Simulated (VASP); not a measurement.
## Fe: single point with r2SCAN

The system is Fe.

```
Fe
1.0
     2.54076    0.00000    0.00000
    -1.27038    2.20037    0.00000
     0.00000    0.00000    4.38624
Fe
2
Direct
  0.33333 0.66667 0.75000
  0.66667 0.33333 0.25000
```

This isn't the form of Fe at room conditions, which is bcc.

```json
{
  "Program": "VASP 6.6.1",
  "Task": "single point",
  "Functional": "r2SCAN",
  "Potentials or basis": "VASP PAW PBE potentials, release 64 (Fe)",
  "Cutoff": "520 eV",
  "k mesh": "18 × 18 × 10",
  "Occupations": "gaussian, width 0.05 eV",
  "Spin": "no spin polarisation",
  "Dipole correction": "no",
  "Further INCAR settings": "ALGO = Normal; EDIFF = 1e-06; NBANDS = 15"
}
```

* Pressure: -40.7 GPa
* Band gap on the k mesh: zero (bands 8 and 9 overlap by 1.30 eV)

Stress tensor (GPa, compression positive):
```
-33.22   0.00   0.00
  0.00 -33.22   0.00
  0.00   0.00 -55.68
```

Levels at points of the mesh, in eV from the Fermi level:
| k point | band 4 | band 5 | band 6 | band 7 | band 8 | band 9 | band 10 | band 11 | band 12 | band 13 |
| --- | --- | --- | --- | --- | --- | --- | --- | --- | --- | --- |
| (0.00, 0.00, 0.00) | -1.25 | -1.25 | -0.99 | -0.99 | -0.47 | -0.33 | -0.33 | 0.56 | 0.56 | 6.22 |
| (0.50, 0.00, 0.00) | -1.48 | -1.46 | -1.17 | -1.08 | 0.68 | 0.87 | 0.97 | 2.31 | 4.24 | 9.57 |
| (0.00, 0.00, 0.50) | -1.96 | -1.25 | -1.25 | -1.25 | -1.25 | 0.26 | 0.26 | 0.26 | 0.26 | 13.53 |
| (0.50, 0.00, 0.50) | -2.68 | -0.33 | -0.33 | 0.13 | 0.13 | 0.93 | 0.93 | 2.16 | 2.16 | 8.05 |

Wall time 2 min on 1 thread of Intel(R) Xeon(R) 6975P-C (Granite Rapids) (shared host), peak memory 0.2 GiB.

Caveat: the stress differs along the axes, from -56 to -33 GPa; the PAW data sets were made with another functional, which shifts forces and pressure a little; the run has no spin polarisation. Spin polarisation is off, so any magnetic state and its effect on volume and gap are missing.
